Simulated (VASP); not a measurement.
# NbC (Fm-3m) in VASP: notebook, part 2 of 2

VASP 6.6.1.

## Step 3: Single point, PBE-based global hybrid with 20 % exact exchange

Input file POSCAR:

```
NbC
1.0
    0.0000000000      2.2000000000      2.2000000000
    2.2000000000      0.0000000000      2.2000000000
    2.2000000000      2.2000000000      0.0000000000
Nb C
1 1
Direct
    0.0000000000      0.0000000000      0.0000000000
    0.5000000000      0.5000000000      0.5000000000
```

Input file INCAR.step1:

```
PREC = Accurate
ENCUT = 520
EDIFF = 1E-5
ISMEAR = 0
SIGMA = 0.05
LREAL = F
LASPH = T
NELM = 120
ALGO = Normal
ISIF = 2
LWAVE = T
LCHARG = F
NBANDS = 16
GGA = PE
GGA_COMPAT = F
KPAR = 4
```

Input file INCAR.step2:

```
PREC = Accurate
ENCUT = 520
EDIFF = 1E-6
ISMEAR = 0
SIGMA = 0.05
LREAL = F
LASPH = T
NELM = 120
ALGO = Normal
ISIF = 2
LWAVE = F
LCHARG = F
GGA = PE
LHFCALC = T
AEXX = 0.2
PRECFOCK = Normal
NBANDS = 16
ISTART = 1
GGA_COMPAT = F
KPAR = 4
```

Input file KPOINTS:

```
Automatic mesh
0
Gamma
  8 8 8
```

Potentials or basis: VASP PAW PBE potentials, release 64 (Nb_sv, C).

The run is started by

```sh
> cat potpaw_PBE.64/Nb_sv/POTCAR potpaw_PBE.64/C/POTCAR > POTCAR
> cp INCAR.step1 INCAR
> mpirun -np 4 vasp_std > vasp.out
> cp INCAR.step2 INCAR
> mpirun -np 4 vasp_std > vasp.out
```

OUTCAR:

```text
PREC = Accurate
   ENCUT = 520
   EDIFF = 1E-6
   ISMEAR = 0
   LREAL = F
   LASPH = T
   NELM = 120
   ISIF = 2
   GGA = PE
   LHFCALC = T
   AEXX = 0.2
   PRECFOCK = Normal
   ISTART = 1

 ion  position               nearest neighbor table
   1  0.000  0.000  0.000-   2 2.20   2 2.20   2 2.20   2 2.20   2 2.20   2 2.20
   2  0.500  0.500  0.500-   1 2.20   1 2.20   1 2.20   1 2.20   1 2.20   1 2.20

  LATTYP: Found a face centered cubic cell.
 ALAT       =     4.4000000000

  Lattice vectors:

 A1 = (   0.0000000000,   2.2000000000,   2.2000000000)
 A2 = (   2.2000000000,   0.0000000000,   2.2000000000)
 A3 = (   2.2000000000,   2.2000000000,   0.0000000000)

Analysis of symmetry for initial positions (statically):
=====================================================================
 Subroutine PRICEL returns:
 Original cell was already a primitive cell.

 Routine SETGRP: Setting up the symmetry group for a
 face centered cubic supercell.

 Subroutine GETGRP returns: Found 48 space group operations
 (whereof 48 operations were pure point group operations)
 out of a pool of 48 trial point group operations.

The static configuration has the point symmetry O_h .

Analysis of symmetry for dynamics (positions and initial velocities):
=====================================================================
 Subroutine PRICEL returns:
 Original cell was already a primitive cell.

 Routine SETGRP: Setting up the symmetry group for a
 face centered cubic supercell.

 Subroutine GETGRP returns: Found 48 space group operations
 (whereof 48 operations were pure point group operations)
 out of a pool of 48 trial point group operations.

The dynamic configuration has the point symmetry O_h .

 Subroutine INISYM returns: Found 48 space group operations
 (whereof 48 operations are pure point group operations),
 and found     1 'primitive' translations

----------------------------------------------------------------------------------------

                                     Primitive cell

  volume of cell :      21.2960

  direct lattice vectors                    reciprocal lattice vectors
     0.000000000  2.200000000  2.200000000    -0.227272727  0.227272727  0.227272727
     2.200000000  0.000000000  2.200000000     0.227272727 -0.227272727  0.227272727
     2.200000000  2.200000000  0.000000000     0.227272727  0.227272727 -0.227272727

  length of vectors
     3.111269837  3.111269837  3.111269837     0.393647911  0.393647911  0.393647911

  position of ions in fractional coordinates (direct lattice)
     0.000000000  0.000000000  0.000000000
     0.500000000  0.500000000  0.500000000

  ion indices of the primitive-cell ions
   primitive index   ion index
                 1           1
                 2           2

----------------------------------------------------------------------------------------

 KPOINTS: Automatic mesh

Automatic generation of k-mesh.
 Grid dimensions read from file:
[... 23 lines left out ...]
  0.125000  0.000000  0.000000      8.000000
  0.250000  0.000000  0.000000      8.000000
  0.375000  0.000000  0.000000      8.000000
  0.500000  0.000000  0.000000      4.000000
  0.125000  0.125000  0.000000      6.000000
[... 16 lines left out ...]
  0.500000  0.250000  0.125000     48.000000
 -0.375000  0.250000  0.125000     24.000000
 [... further k-points ...]
   k-points           NKPTS =     29   k-points in BZ     NKDIM =    512   number of bands    NBANDS=     16
   number of dos      NEDOS =    301   number of ions     NIONS =      2
   total plane-waves  NPLWV =  13824
   dimension x,y,z NGX =    24 NGY =   24 NGZ =   24
   dimension x,y,z NGXF=    48 NGYF=   48 NGZF=   48
   ions per type =               1   1
   NGX,Y,Z   is equivalent  to a cutoff of  12.82, 12.82, 12.82 a.u.
   NGXF,Y,Z  is equivalent  to a cutoff of  25.65, 25.65, 25.65 a.u.
 SYSTEM =  unknown system
   PREC   = accura    normal or accurate (medium, high low for compatibility)
   ISTART =      1    job   : 0-new  1-cont  2-samecut
   ICHARG =      0    charge: 1-file 2-atom 10-const
   ISPIN  =      1    spin polarized calculation?
   LNONCOLLINEAR =      F non collinear calculations
   LSORBIT =      F    spin-orbit coupling
   LASPH  =      T    aspherical Exc in radial PAW
   ENCUT  =  520.0 eV  38.22 Ry    6.18 a.u.   5.78  5.78  5.78*2*pi/ulx,y,z
   NELM   =    120;   NELMIN=  2; NELMDL=  0     # of ELM steps
   EDIFF  = 0.1E-05   stopping-criterion for ELM
   LREAL  =      F    real-space projection
   EDIFFG = 0.1E-04   stopping-criterion for IOM
   NSW    =      0    number of steps for IOM
   IBRION =     -1    ionic relax: 0-MD 1-quasi-New 2-CG
   NFREE  =      0    steps in history (QN), initial steepest desc. (CG)
   ISIF   =      2    stress and relaxation
   ISYM   =      3    0-nonsym 1-usesym 2-fastsym
   POTIM  = 0.5000    time-step for ionic-motion
   TEBEG  =    0.0;   TEEND  =   0.0 temperature during run
   PSTRESS=    0.0 pullay stress
   NELECT =      17.0000    total number of electrons
   NUPDOWN=      -1.0000    fix difference up-down
   EMIN   =  10.00;   EMAX   =-10.00  energy-range for DOS
   EFERMI =   0.00;   METHOD = LEGACY
   ISMEAR =     0;   SIGMA  =   0.05  broadening in eV -4-tet -1-fermi 0-gaus
   EFERMI_NEDOS =   21; number of points for ismear=-14 and -15
   IALGO  =     38    algorithm
   IMIX   =      1    mixing-type and parameters
     AMIX     =   0.40;   BMIX     =  1.00
     AMIX_MAG =   1.60;   BMIX_MAG =  1.00
  volume/ion in A,a.u.               =      10.65        71.86
  Fermi-wavevector in a.u.,A,eV,Ry     =   1.518653  2.869837 31.379197  2.306306
  Thomas-Fermi vector in A             =   2.627744
   LORBIT       =      0    0 simple, 1 ext, 2 COOP (PROOUT), +10 PAW based schemes
   GGA     = PE    functional components
   LHFCALC =     T    Hartree Fock is set to
   PRECFOCK=normal    Normal, Fast or Accurate (Low or Medium for compatibility)
   ENCUT4O =  -1.0   cutoff for four orbital integrals eV
   NKREDX  =     1    reduce k-point grid by
   NKREDY  =     1    reduce k-point grid by
   NKREDZ  =     1    reduce k-point grid by
   AEXX    =    0.2000 exact exchange contribution
   HFSCREEN=    0.0000 screening length (either q_TF or 0.3 A-1)
   HFSCREENC=   0.0000 screening length for correlation (either q_TF or 0.3 A-1)
   ENCUTFOCK=  -1.0 apply spherical cutoff to Coloumb kernel
   IVDW    =     0    specifies the selected vdW correction
   LEPSILON=     F    determine dielectric tensor
   LRPA    =     F    only Hartree local field effects (RPA)
 non-spin polarized calculation
 Gauss-broadening in eV      SIGMA  =   0.05
  energy-cutoff  :      520.00
  volume of cell :       21.30
 maximum number of plane-waves:       588
  NGX = 18; NGY = 18; NGZ = 18

 number of electron      17.0000002 magnetization

 Free energy of the ion-electron system (eV)
  ---------------------------------------------------
  ext. energy  EPLUGINS =         0.00000000
  ---------------------------------------------------
  free energy    TOTEN  =       -24.38102461 eV

  energy without entropy =      -24.37970229  energy(sigma->0) =      -24.38036345

 E-fermi :  13.6545     XC(G=0): -11.0491

 val. band max:       13.6544627838   @ k =  -0.2500   0.1250   0.0000
 cond. band min:      13.9020508459   @ k =   0.2500   0.0000   0.0000
 fundamental gap:      0.2475880621
 Fermi energy:        13.6544627838

 k-point     1 :       0.0000    0.0000    0.0000
  band No.  band energies     occupation
      1     -45.9755      2.00000
      2     -20.4616      2.00000
      3     -20.4616      2.00000
      4     -20.4616      2.00000
      5      -2.3116      2.00000
      6      11.5492      2.00000
[... 433 lines left out ...]
      3     -20.8609      2.00000
      4     -20.6625      2.00000
      5       0.9020      2.00000
      6       5.4427      2.00000
[... 8 lines left out ...]
     15      28.2174      0.00000
     16      29.3355      0.00000

 [... further k-points ...]

------------------------ aborting loop because EDIFF is reached ----------------------------------------

  FORCE on cell =-STRESS in cart. coord.  units (eV):
  Direction    XX          YY          ZZ          XY          YZ          ZX
  --------------------------------------------------------------------------------------
  -------------------------------------------------------------------------------------
  Total        1.7575129      1.7575129      1.7575129      0.0000000     -0.0000000      0.0000000
  in kB      132.2242358    132.2242358    132.2242358      0.0000000     -0.0000000      0.0000000
  external PRESSURE =     132.2242358 kB  Pullay stress =       0.0000000 kB

 VOLUME and BASIS-vectors are now :
 -----------------------------------------------------------------------------
  energy-cutoff  :      520.00
  volume of cell :       21.30
      direct lattice vectors                 reciprocal lattice vectors
     0.000000000  2.200000000  2.200000000    -0.227272727  0.227272727  0.227272727
     2.200000000  0.000000000  2.200000000     0.227272727 -0.227272727  0.227272727
     2.200000000  2.200000000  0.000000000     0.227272727  0.227272727 -0.227272727

 POSITION                                       TOTAL-FORCE (eV/Angst)
 -----------------------------------------------------------------------------------
      0.00000      0.00000      0.00000        -0.000000     -0.000000      0.000000
      2.20000      2.20000      2.20000         0.000000      0.000000     -0.000000
 -----------------------------------------------------------------------------------
    total drift:                                0.000000      0.000000      0.000000

  FREE ENERGIE OF THE ION-ELECTRON SYSTEM (eV)
  ---------------------------------------------------
  free  energy   TOTEN  =       -24.3810246052 eV

  energy  without entropy=      -24.3797022858  energy(sigma->0) =      -24.38036345
```

OUTCAR.step1:

```text
PREC = Accurate
   ENCUT = 520
   EDIFF = 1E-5
   ISMEAR = 0
   LREAL = F
   LASPH = T
[... 676 lines left out ...]
 -----------------------------------------------------------------------------------
      0.00000      0.00000      0.00000        -0.000000      0.000000     -0.000000
      2.20000      2.20000      2.20000         0.000000      0.000000      0.000000
 -----------------------------------------------------------------------------------
    total drift:                                0.000000     -0.000000     -0.000000

  FREE ENERGIE OF THE ION-ELECTRON SYSTEM (eV)
  ---------------------------------------------------
  free  energy   TOTEN  =       -20.4684769653 eV

  energy  without entropy=      -20.4669482700  energy(sigma->0) =      -20.46771262
```

It took 28 min on 4 MPI ranks of Oxide Virtual Turin-like, shared host; peak memory 0.14 GiB.

Results:

```
Free energy            : -24.3810 eV
Pressure               : 13.2 GPa
Band gap on the k mesh : zero (an odd number of electrons rules out a gap without spin polarisation)
```

Caveat: the cell stands under pressure; the PAW data sets were made with another functional, which shifts forces and pressure a little; an odd number of electrons without spin polarisation forces a metal; a magnetic or distorted state may lie lower.

The gap in the log of VASP goes by the Fermi energy; the results here count the filled bands.